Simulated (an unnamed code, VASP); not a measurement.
AgI in VASP and in the unnamed code

Contents of INCAR:

```
  PREC = Accurate
  ENCUT = 500
  EDIFF = 1E-6
  ISMEAR = -1
  SIGMA = 0.05
  LREAL = F
  LASPH = T
  NELM = 120
  ALGO = Normal
  ISIF = 2
  LWAVE = F
  LCHARG = F
  GGA = CA
  NBANDS = 26
  GGA_COMPAT = F
```

The input KPOINTS:

```
Automatic mesh
0
Gamma
  7 7 4
```

The input POSCAR:

```
AgI
1.0
    4.5279653685      0.0000000000      0.0000000000
   -2.2639826842      3.9213330366      0.0000000000
    0.0000000000      0.0000000000      7.4183659196
I Ag
2 2
Direct
    0.3333333333      0.6666666667      0.5000000000
    0.6666666667      0.3333333333      0.0000000000
    0.3333333333      0.6666666667      0.1300000000
    0.6666666667      0.3333333333      0.6300000000
```

The input input.yaml:

```yaml
crystal:
  lattice:
    - [4.5279653685, 0.0, 0.0]
    - [-2.2639826842, 3.9213330366, 0.0]
    - [0.0, 0.0, 7.4183659196]
  atoms:
    - { symbol: I, position: [0.3333333333, 0.6666666667, 0.5] }
    - { symbol: I, position: [0.6666666667, 0.3333333333, 0.0] }
    - { symbol: Ag, position: [0.3333333333, 0.6666666667, 0.13] }
    - { symbol: Ag, position: [0.6666666667, 0.3333333333, 0.63] }
kpoints:
  mp_grid: { grid: [7, 7, 4] }
scf:
  occupations: { method: fermi_dirac, width: 0.05 }
hamiltonian:
  xc: lda
  pseudopotentials: { kind: all_electron, lapw: { basis_error: 0.002 } }
output:
  forces: true
  stress: true
  eigenvalues: true
```

Change from the starting cell: volume scaled by 0.96.

Alike in both runs: task single point; functional LDA; k mesh 7 × 7 × 4; occupations fermi-dirac, width 0.05 eV; no spin polarisation.

```csv
,VASP,unnamed code
version,VASP 6.6.1,unnamed code
potentials or method,"VASP PAW LDA potentials, release 64 (I, Ag), cutoff 500 eV","all-electron LAPW, scalar-relativistic"
```

The unnamed code gave:

```
gap on the k mesh at the Fermi level (eV)                     : 1.09
least direct gap on the mesh (eV)                             : 1.09
pressure (GPa)                                                : -1.1
traceless stress, the component that is largest in VASP (GPa) : 0.38
rms of the force components (eV/Å)                            : 0.052
```

Question: What did VASP give for the same quantities?

Answer: gap on the k mesh at the Fermi level (eV): 1.13; least direct gap on the mesh (eV): 1.13; pressure (GPa): -1.1; traceless stress, the component that is largest in VASP (GPa): 0.38; rms of the force components (eV/Å): 0.052.

LDA's correlation is that of Perdew and Zunger in VASP and of Perdew and Wang (1992) in the unnamed code. Atom by atom the forces differ by 0.000 eV/Å (rms over components). The unnamed code ran all-electron here, and VASP with PAW potentials.

Neither program's run includes spin-orbit coupling.

Time and hardware:

|  | VASP | unnamed code |
| --- | --- | --- |
| wall time | not given | 22 s |
| run on | 1 core | 2 threads |
| processor | AMD EPYC 9R45 (Zen 5) | Intel Xeon Platinum 8375C (Ice Lake) |
| launch command | `mpirun -np 1 vasp_std > vasp.out` | `dft run input.yaml --threads 2 --pin off --max-ram 8192MiB --backend cpu --events-out ev --progress --plain --runs-dir out` |

Each run was timed once on a host shared with other jobs, which can slow it. A run may also have computed things that aren't shown. The unnamed code was a development build.
